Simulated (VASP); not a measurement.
# AgF (F-43m) in VASP: vibrations by perturbation theory with LDA

Aim: the vibrations by perturbation theory of AgF with LDA.

Program: VASP 6.6.1. These are calculated values, not measurements. Logs are shortened: lines on timing, memory, paths and dates and some standing lists are left out, and cuts for length are marked.

### 1 The cell of the first run

Symmetry: F-43m, No. 216, cubic system. The conventional cell has a = 5.265 Å, b = 5.265 Å, c = 5.265 Å, α = 90.00°, β = 90.00°, γ = 90.00°. Within 3.0 Å of Ag (site symmetry -43m) lie 4 F at 2.28 Å. Within 3.0 Å of F (site symmetry -43m) lie 4 Ag at 2.28 Å.

### 2 Vibrations by perturbation theory, LDA

The input, INCAR:

```
PREC = Accurate
ENCUT = 600
EDIFF = 1E-8
ISMEAR = -1
SIGMA = 0.15
LREAL = False
LASPH = True
NELM = 120
ALGO = Normal
ISIF = 2
LWAVE = False
LCHARG = False
GGA = CA
IBRION = 8
NSW = 1
GGA_COMPAT = False
```

The input, KPOINTS:

```
regular mesh
0
Gamma
  14 14 14
```

The input, POSCAR:

```
AgF
1.0
    0.0000000000      2.6324000000      2.6324000000
    2.6324000000      0.0000000000      2.6324000000
    2.6324000000      2.6324000000      0.0000000000
Ag F
1 1
Direct
    0.0000000000      0.0000000000      0.0000000000
    0.2500000000      0.2500000000      0.2500000000
```

Potentials or basis: VASP PAW LDA potentials, release 64 (Ag, F).

On the command line:

```sh
$ cat potpaw_LDA.64/Ag/POTCAR potpaw_LDA.64/F/POTCAR > POTCAR
$ mpirun -np 1 vasp_std > vasp.out
```

OUTCAR:

```text
PREC = Accurate
   ENCUT = 600
   EDIFF = 1E-8
   ISMEAR = -1
   LREAL = False
   LASPH = True
   NELM = 120
   ISIF = 2
   GGA = CA
   IBRION = 8
   NSW = 1

 ion  position               nearest neighbor table
   1  0.000  0.000  0.000-   2 2.28   2 2.28   2 2.28   2 2.28
   2  0.250  0.250  0.250-   1 2.28   1 2.28   1 2.28   1 2.28

  LATTYP: Found a face centered cubic cell.
 ALAT       =     5.2648000000

  Lattice vectors:

 A1 = (   0.0000000000,   2.6324000000,   2.6324000000)
 A2 = (   2.6324000000,   0.0000000000,   2.6324000000)
 A3 = (   2.6324000000,   2.6324000000,   0.0000000000)

Analysis of symmetry for initial positions (statically):
=====================================================================
 Subroutine PRICEL returns:
 Original cell was already a primitive cell.

 Routine SETGRP: Setting up the symmetry group for a
 face centered cubic supercell.

 Subroutine GETGRP returns: Found 24 space group operations
 (whereof 24 operations were pure point group operations)
 out of a pool of 48 trial point group operations.

The static configuration has the point symmetry T_d .

Analysis of symmetry for dynamics (positions and initial velocities):
=====================================================================
 Subroutine PRICEL returns:
 Original cell was already a primitive cell.

 Routine SETGRP: Setting up the symmetry group for a
 face centered cubic supercell.

 Subroutine GETGRP returns: Found 24 space group operations
 (whereof 24 operations were pure point group operations)
 out of a pool of 48 trial point group operations.

The dynamic configuration has the point symmetry T_d .

 Subroutine INISYM returns: Found 24 space group operations
 (whereof 24 operations are pure point group operations),
 and found     1 'primitive' translations

----------------------------------------------------------------------------------------

                                     Primitive cell

  volume of cell :      36.4826

  direct lattice vectors                    reciprocal lattice vectors
     0.000000000  2.632400000  2.632400000    -0.189940738  0.189940738  0.189940738
     2.632400000  0.000000000  2.632400000     0.189940738 -0.189940738  0.189940738
[... 540 lines left out ...]
  energy-cutoff  :      600.00
  volume of cell :       36.48
      direct lattice vectors                 reciprocal lattice vectors
     0.000000000  2.632400000  2.632400000    -0.189940738  0.189940738  0.189940738
     2.632400000  0.000000000  2.632400000     0.189940738 -0.189940738  0.189940738
     2.632400000  2.632400000  0.000000000     0.189940738  0.189940738 -0.189940738

 POSITION                                       TOTAL-FORCE (eV/Angst)
 -----------------------------------------------------------------------------------
      0.00000      0.00000      0.00000         0.000000      0.000000      0.000000
      1.31620      1.31620      1.31620        -0.000000     -0.000000     -0.000000
 -----------------------------------------------------------------------------------
    total drift:                                0.000000      0.000000      0.000000

  FREE ENERGIE OF THE ION-ELECTRON SYSTEM (eV)
  ---------------------------------------------------
  free  energy   TOTEN  =        -7.4535045142 eV

  energy  without entropy=       -7.4237212707  energy(sigma->0) =       -7.43861289

[... ionic steps 2 to 3 ...]

--------------------------------------- Ionic step        4  -------------------------------------------

------------------------ aborting loop because EDIFF is reached ----------------------------------------

[... ionic steps 5 to 6 ...]

--------------------------------------- Ionic step        7  -------------------------------------------

 Free energy of the ion-electron system (eV)
  ---------------------------------------------------
  ---------------------------------------------------
  free energy    TOTEN  =        -0.52450174 eV

  energy without entropy =       -0.52450174

------------------------ aborting loop because EDIFF is reached ----------------------------------------

 INTERNAL STRAIN TENSOR  FOR ION    2  DIRECTION 1   (eV/Angst):
 -----------------------------------------------------------------------------
    -0.00562  0.00000  0.00000
     0.00000  0.00505 -4.28730
     0.00000 -4.28730  0.00505

 INTERNAL STRAIN TENSOR FOR ION    2 for displacements in x,y,z  (eV/Angst):
          X           Y           Z          XY          YZ          ZX
  --------------------------------------------------------------------------------
  x     0.00000    -0.00000    -0.00000     0.00000    -4.28730     0.00000
  y     0.00000    -0.00000     0.00000     0.00000     0.00000    -4.28730
  z    -0.00000    -0.00000     0.00000    -4.28730     0.00000     0.00000

 SECOND DERIVATIVES (NOT SYMMETRIZED)
 ------------------------------------
               1X          1Y          1Z          2X          2Y          2Z
  1X    -1.865807    0.000000    0.000000    1.865807    0.000000    0.000000
  1Y     0.000000   -1.865807    0.000000    0.000000    1.865807    0.000000
  1Z     0.000000    0.000000   -1.865807    0.000000    0.000000    1.865807
  2X     1.892806    0.000000    0.000000   -1.892806    0.000000    0.000000
  2Y     0.000000    1.892806    0.000000    0.000000   -1.892806    0.000000
  2Z     0.000000    0.000000    1.892806    0.000000    0.000000   -1.892806

 Eigenvectors and eigenvalues of the dynamical matrix
 ----------------------------------------------------

   1 f  =    5.345806 THz    33.588691 2PiTHz  178.316898 cm-1    22.108468 meV
             X         Y         Z           dx          dy          dz
      0.000000  0.000000  0.000000     0.000000    0.384621    0.000000
      1.316200  1.316200  1.316200     0.000000   -0.923075    0.000000
[... 21 lines left out ...]
   6 f/i=    0.013634 THz     0.085662 2PiTHz    0.454767 cm-1     0.056384 meV
             X         Y         Z           dx          dy          dz
      0.000000  0.000000  0.000000     0.000000    0.000000    0.923075
      1.316200  1.316200  1.316200     0.000000    0.000000    0.384621

--------------------------------------------------------------------------------------------------------

 ELASTIC MODULI CONTR FROM IONIC RELAXATION (kBar)
 Direction    XX          YY          ZZ          XY          YZ          ZX
 --------------------------------------------------------------------------------
 XX          -0.0000      0.0000      0.0000     -0.0000      0.0000      0.0000
 YY           0.0000     -0.0000      0.0000     -0.0000     -0.0000     -0.0000
 ZZ           0.0000      0.0000     -0.0000      0.0000     -0.0000      0.0000
 XY          -0.0000     -0.0000      0.0000   -435.8752      0.0000     -0.0000
 YZ           0.0000     -0.0000     -0.0000      0.0000   -435.8752      0.0000
 ZX           0.0000     -0.0000      0.0000     -0.0000      0.0000   -435.8752
 --------------------------------------------------------------------------------
```

OSZICAR:

```text
N       E                     dE             d eps       ncg     rms          rms(c)
DAV:   1     0.114941246700E+03    0.11494E+03   -0.10468E+04  2720   0.145E+03
DAV:   2    -0.385022604661E+01   -0.11879E+03   -0.11077E+03  3049   0.303E+02
DAV:   3    -0.820973997370E+01   -0.43595E+01   -0.43398E+01  3089   0.626E+01
[... 40 lines left out ...]
RMM:   7    -0.524502688559E+00   -0.14625E-06   -0.10697E-08 18501   0.790E-04    0.227E-04
RMM:   8    -0.524502109347E+00    0.57921E-06   -0.73794E-09 18564   0.140E-04    0.578E-05
RMM:   9    -0.524501822651E+00    0.28670E-06    0.33620E-09 18615   0.453E-05    0.210E-05
RMM:  10    -0.524501720533E+00    0.10212E-06   -0.20765E-10 17597   0.230E-05    0.322E-06
RMM:  11    -0.524501738237E+00   -0.17704E-07   -0.19875E-10 16821   0.542E-06    0.162E-06
RMM:  12    -0.524501744534E+00   -0.62964E-08   -0.17665E-10 14949   0.305E-06    0.308E-07
 Linear response finished
```

stdout:

```text
POSCAR found type information on POSCAR AgF
 POSCAR found :  2 types and       2 ions
 scaLAPACK will be used
 LDA part: xc-table for (Slater(with rela. corr.)+CA(PZ))
 , standard interpolation
 POSCAR, INCAR and KPOINTS ok, starting setup
 FFT: planning ... GRIDC
 FFT: planning ... GRID_SOFT
 FFT: planning ... GRID
 WAVECAR not read
 entering main loop
 Linear response reoptimize wavefunctions to high precision
 Linear response DOF=           2
 Linear response progress:
 first order change of Fermi-energy  -0.20118E-03
 force on displaced ion       1 direction 1 :  -1.866   0.000   0.000
 Linear response progress:
 first order change of Fermi-energy   0.25171E-03
 force on displaced ion       2 direction 1 :  -1.893   0.000   0.000
 Linear response finished
```

Run time: 12 min. Hardware: 1 thread of Intel Xeon 8481C, shared host; peak memory 0.62 GiB.

Results:

```
Highest phonon frequency at Γ, LO-TO splitting left out : 178 cm⁻¹
```

Phonon frequencies in cm⁻¹ (negative: imaginary):
```tsv
q point	frequencies
(0.000, 0.000, 0.000)	0 0 0 178 178 178
```

Caveat: the cell stands under pressure or tension, which shifts response properties.
